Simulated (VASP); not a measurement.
Nb2SnSe, 4 atoms in the cell. It takes space group P4mm (No. 99, tetragonal). Conventional cell: a = 3.327 Å, b = 3.327 Å, c = 8.593 Å, α = 90.00°, β = 90.00°, γ = 90.00°. Nb (site symmetry 4mm) has 8 Nb at 2.81 to 3.33 Å and 4 Sn at 2.92 Å within 3.7 Å. Nb (site symmetry 4mm) has 1 Se at 2.45 Å and 8 Nb at 2.81 to 3.33 Å and 1 Sn at 3.26 Å within 3.4 Å. Within 3.8 Å of Sn (site symmetry 4mm) lie 1 Se at 2.88 Å and 5 Nb at 2.92 to 3.26 Å and 4 Sn at 3.33 Å. Within 3.4 Å of Se (site symmetry 4mm) lie 1 Nb at 2.45 Å and 1 Sn at 2.88 Å and 4 Se at 3.33 Å. The cell was generated, and may not be a known phase.

* Program: VASP 6.6.1
* Task: single point
* Functional: PBE
* Potentials or basis: VASP PAW PBE potentials, release 64 (Nb_sv, Sn_d, Se)
* Cutoff: 500 eV
* k mesh: 4 × 4 × 2
* Occupations: gaussian, width 0.15 eV
* Spin: no spin polarisation
* Dipole correction: no
* Further INCAR settings: ALGO = Normal; EDIFF = 1e-06; NBANDS = 31

Potentials or basis: VASP PAW PBE potentials, release 64 (Nb_sv, Sn_d, Se).

Run with:

```sh
$ cat potpaw_PBE.64/Nb_sv/POTCAR potpaw_PBE.64/Sn_d/POTCAR potpaw_PBE.64/Se/POTCAR > POTCAR
$ mpirun -np 1 vasp_std > vasp.out
```

Hardware: 1 thread of Intel Xeon 8481C (shared host).

Task: How long does it take, and how much memory?

Result: It took 39 s on 1 thread of Intel Xeon 8481C, on a shared host, peak memory 0.2 GiB. Counts: scf iterations 15, k points 12.
